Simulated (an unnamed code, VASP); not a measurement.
Ta3N5: VASP beside the unnamed code

File INCAR:

```
SYSTEM = Ta3N5
ALGO = Normal
EDIFF = 1E-8
ENCUT = 520
GGA = PS
ISIF = 2
ISMEAR = -1
LASPH = .True.
LCHARG = .False.
LEFG = .True.
LREAL = Auto
LWAVE = .False.
NBANDS = 72
NELM = 80
PREC = Accurate
SIGMA = 0.02
```

KPOINTS

```
k-points
0
Gamma
  8 8 3
  0 0 0
```

POSCAR

```
Ta3N5
1.0
    1.9431000000     -5.1059000000      0.0000000000
    1.9431000000      5.1059000000      0.0000000000
    0.0000000000      0.0000000000     10.2624000000
Ta N
6 10
Direct
    0.8016667168      0.1983332832      0.7500000000
    0.1983332832      0.8016667168      0.2500000000
    0.8662592499      0.1337407501      0.0596729685
    0.1337407501      0.8662592499      0.5596729685
    0.1337407501      0.8662592499      0.9403270315
    0.8662592499      0.1337407501      0.4403270315
    0.2363285708      0.7636714292      0.7500000000
    0.7636714292      0.2363285708      0.2500000000
    0.9530200057      0.0469799943      0.6200413418
    0.0469799943      0.9530200057      0.1200413418
    0.0469799943      0.9530200057      0.3799586582
    0.9530200057      0.0469799943      0.8799586582
    0.6905137325      0.3094862675      0.5733712319
    0.3094862675      0.6905137325      0.0733712319
    0.3094862675      0.6905137325      0.4266287681
    0.6905137325      0.3094862675      0.9266287681
```

Input for the unnamed code:

```yaml
crystal:
  lattice:
    - [1.9431, -5.1059, 0.0]
    - [1.9431, 5.1059, 0.0]
    - [0.0, 0.0, 10.2624]
  atoms:
    - { symbol: Ta, position: [0.8016667168, 0.1983332832, 0.75] }
    - { symbol: Ta, position: [0.1983332832, 0.8016667168, 0.25] }
    - { symbol: Ta, position: [0.8662592499, 0.1337407501, 0.0596729685] }
    - { symbol: Ta, position: [0.1337407501, 0.8662592499, 0.5596729685] }
    - { symbol: Ta, position: [0.1337407501, 0.8662592499, 0.9403270315] }
    - { symbol: Ta, position: [0.8662592499, 0.1337407501, 0.4403270315] }
    - { symbol: "N", position: [0.2363285708, 0.7636714292, 0.75] }
    - { symbol: "N", position: [0.7636714292, 0.2363285708, 0.25] }
    - { symbol: "N", position: [0.9530200057, 0.0469799943, 0.6200413418] }
    - { symbol: "N", position: [0.0469799943, 0.9530200057, 0.1200413418] }
    - { symbol: "N", position: [0.0469799943, 0.9530200057, 0.3799586582] }
    - { symbol: "N", position: [0.9530200057, 0.0469799943, 0.8799586582] }
    - { symbol: "N", position: [0.6905137325, 0.3094862675, 0.5733712319] }
    - { symbol: "N", position: [0.3094862675, 0.6905137325, 0.0733712319] }
    - { symbol: "N", position: [0.3094862675, 0.6905137325, 0.4266287681] }
    - { symbol: "N", position: [0.6905137325, 0.3094862675, 0.9266287681] }
kpoints:
  mp_grid: { grid: [8, 8, 3] }
scf:
  occupations: { method: fermi_dirac, width: 0.02 }
hamiltonian:
  xc: pbesol
  pseudopotentials: { kind: paw }
output:
  forces: true
  stress: true
  populations: true
  efg:
    quadrupole_moments_barn: { Ta: 3.17, "N": 0.02044 }
    contact_densities: true
  write_density: true
  write_potential: true
  elf: true
  volumetric_format: npy
```

Alike in both runs: task electric field gradients; functional PBEsol; k mesh 8 × 8 × 3; occupations fermi-dirac, width 0.02 eV; no spin polarisation.

```csv
,VASP,unnamed code
version,VASP 6.6.1,unnamed code
potentials or method,"VASP PAW PBE potentials, release 64 (Ta_pv, N)","plane-wave PAW, scalar-relativistic"
plane-wave cutoff (eV),520,420
valence electrons in the cell,116,128
```

```csv
,VASP,unnamed code,unnamed code less VASP
gap on the k mesh at the Fermi level (eV),1.12,1.14,+0.024
pressure (GPa),-0.4,-1.2,-0.81
"traceless stress, the component that is largest in VASP (GPa)",-0.60,-0.53,+0.073
rms of the force components (eV/Å),0.045,0.048,+0.0028
size of Vzz on the site where it differs most (V/Å²),95.8,105.0,+9.28
```

VASP's potentials were made for PBE, not for PBEsol. Atom by atom the forces differ by 0.021 eV/Å (rms over components). VASP's potentials hold 116 valence electrons a cell and the unnamed code's 128, so a difference there can come from the potentials and not from the codes.

Neither program's run includes spin-orbit coupling.

Time and hardware:

- unnamed code: 19 s of wall time on 4 threads of an Arm Neoverse V2, started by `dft run input.yaml --threads 4 --pin off --max-ram 8192MiB --backend cpu --events-out ev --progress --plain --runs-dir out`.

Each time is that of a single run on a shared host, so it is rough. A time includes anything else that the run computed. The unnamed code was a development build.
